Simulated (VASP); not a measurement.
# Na (Fm-3m) in VASP: a series of runs, part 3 of 3

VASP 6.6.1. Earlier steps stand in the parts before.

## Step 6: Single point, r2SCAN

This run uses another cell than the first one, of 13.98 Å³/atom.

File POSCAR:

```
Na
1.0
    0.0000000000      1.9121347876      1.9121347876
    1.9121347876      0.0000000000      1.9121347876
    1.9121347876      1.9121347876      0.0000000000
Na
1
Direct
    0.0000000000      0.0000000000      0.0000000000
```

File INCAR.step1:

```
SYSTEM = Na
PREC     = Accurate       ! precision mode
ENCUT    = 550            ! plane-wave cutoff, eV
ISMEAR   = 0              ! smearing method
SIGMA    = 0.1            ! smearing width, eV
LREAL    = .False.        ! projectors in reciprocal space
LASPH    = .True.         ! aspherical terms in the spheres
NELM     = 120            ! most SCF steps
NBANDS   = 10             ! bands
GGA      = PE             ! functional
ALGO     = Normal         ! electronic algorithm
EDIFF    = 1E-5           ! SCF threshold, eV
LWAVE    = .True.         ! write WAVECAR
LCHARG   = .False.        ! write CHGCAR
GGA_COMPAT= .False.
```

File INCAR.step2:

```
SYSTEM = Na
PREC     = Accurate       ! precision mode
ENCUT    = 550            ! plane-wave cutoff, eV
EDIFF    = 1E-6           ! SCF threshold, eV
ISMEAR   = 0              ! smearing method
SIGMA    = 0.1            ! smearing width, eV
LREAL    = .False.        ! projectors in reciprocal space
LASPH    = .True.         ! aspherical terms in the spheres
NELM     = 120            ! most SCF steps
ALGO     = Normal         ! electronic algorithm
ISIF     = 2              ! what is computed and relaxed
LWAVE    = .False.        ! write WAVECAR
LCHARG   = .False.        ! write CHGCAR
METAGGA  = R2SCAN         ! meta-GGA
LMIXTAU  = .True.       
NBANDS   = 10             ! bands
ISTART   = 1            
GGA_COMPAT= .False.
```

File KPOINTS:

```
Automatic mesh
0
Gamma
  22 22 22
  0 0 0
```

Potentials or basis: VASP PAW PBE potentials, release 64 (Na_pv).

The run is started by

```console
cat potpaw_PBE.64/Na_pv/POTCAR > POTCAR
cp INCAR.step1 INCAR
mpirun -np 1 vasp_std > vasp.out
cp INCAR.step2 INCAR
mpirun -np 1 vasp_std > vasp.out
```

OUTCAR:

```text
SYSTEM = Na
   PREC = Accurate
   ENCUT = 550
   EDIFF = 1E-6
   ISMEAR = 0
   LREAL = .False.
   LASPH = .True.
   NELM = 120
   ISIF = 2
   METAGGA = R2SCAN
   ISTART = 1

 ion  position               nearest neighbor table
   1  0.000  0.000  0.000-

  LATTYP: Found a face centered cubic cell.
 ALAT       =     3.8242695752

  Lattice vectors:

 A1 = (   0.0000000000,   1.9121347876,   1.9121347876)
 A2 = (   1.9121347876,   0.0000000000,   1.9121347876)
 A3 = (   1.9121347876,   1.9121347876,   0.0000000000)

[... 492 lines left out ...]
 [... further k-points ...]

------------------------ aborting loop because EDIFF is reached ----------------------------------------

  FORCE on cell =-STRESS in cart. coord.  units (eV):
  Direction    XX          YY          ZZ          XY          YZ          ZX
  --------------------------------------------------------------------------------------
  -------------------------------------------------------------------------------------
  Total        4.1845785      4.1845785      4.1845785      0.0000000      0.0000000      0.0000000
  in kB      479.4869588    479.4869588    479.4869588      0.0000000      0.0000000      0.0000000
  external PRESSURE =     479.4869588 kB  Pullay stress =       0.0000000 kB

 VOLUME and BASIS-vectors are now :
 -----------------------------------------------------------------------------
  energy-cutoff  :      550.00
  volume of cell :       13.98
      direct lattice vectors                 reciprocal lattice vectors
     0.000000000  1.912134788  1.912134788    -0.261487842  0.261487842  0.261487842
     1.912134788  0.000000000  1.912134788     0.261487842 -0.261487842  0.261487842
     1.912134788  1.912134788  0.000000000     0.261487842  0.261487842 -0.261487842

 POSITION                                       TOTAL-FORCE (eV/Angst)
 -----------------------------------------------------------------------------------
      0.00000      0.00000      0.00000        -0.000000     -0.000000     -0.000000
 -----------------------------------------------------------------------------------
    total drift:                               -0.000000      0.000000     -0.000000

  FREE ENERGIE OF THE ION-ELECTRON SYSTEM (eV)
  ---------------------------------------------------
  free  energy   TOTEN  =        -1.9720138030 eV

  energy  without entropy=       -1.9699942214  energy(sigma->0) =       -1.97100401
```

OUTCAR.step1:

```text
SYSTEM = Na
   PREC = Accurate
   ENCUT = 550
   ISMEAR = 0
   LREAL = .False.
   LASPH = .True.
   NELM = 120
[... 529 lines left out ...]
 -----------------------------------------------------------------------------------
      0.00000      0.00000      0.00000         0.000000      0.000000      0.000000
 -----------------------------------------------------------------------------------
    total drift:                                0.000000      0.000000      0.000000

  FREE ENERGIE OF THE ION-ELECTRON SYSTEM (eV)
  ---------------------------------------------------
  free  energy   TOTEN  =         0.2180621629 eV

  energy  without entropy=        0.2201169086  energy(sigma->0) =        0.21908954
```

It took 3.5 min on 1 thread of Intel Xeon 8481C, shared host; peak memory 0.17 GiB.

Results:

| Quantity | Value |
| --- | --- |
| Free energy | -1.9720 eV |
| Pressure | 47.9 GPa |
| Band gap on the k mesh | zero (an odd number of electrons rules out a gap without spin polarisation) |

Levels at points of the mesh, in eV from the Fermi level:
```tsv
k point	band 1	band 2	band 3	band 4	band 5	band 6	band 7	band 8
(0.00, 0.00, 0.00)	-26.42	-26.42	-26.42	-6.35	18.69	18.69	18.69	20.98
(0.50, 0.00, 0.00)	-27.13	-26.49	-26.49	0.77	2.13	16.75	16.75	19.35
(0.50, 0.50, 0.00)	-27.06	-26.64	-26.64	3.03	3.67	9.06	14.70	14.70
```

Caveat: the cell stands under pressure; the PAW data sets were made with another functional, which shifts forces and pressure a little.

## Step 7: The runs side by side

```tsv
cell	gap on the mesh (eV)	pressure (GPa)
a = 2.163 Å, angles 60.0°, 1 atom	none	299.1
a = 2.277 Å, angles 60.0°, 1 atom	none	199.7
a = 2.426 Å, angles 60.0°, 1 atom	none	119.4
a = 2.704 Å, angles 60.0°, 1 atom	none	47.9
```

Alike in all rows: task single point; level r2SCAN; potentials or basis VASP PAW PBE potentials, release 64 (Na_pv); no spin polarisation; k mesh 22 × 22 × 22; cutoff (eV) 550; smearing gaussian 0.1 eV.

Caveats: the cell stands under pressure; the PAW data sets were made with another functional, which shifts forces and pressure a little.

Total energies depend on the potentials used, so only differences within one code and one set of settings carry meaning.
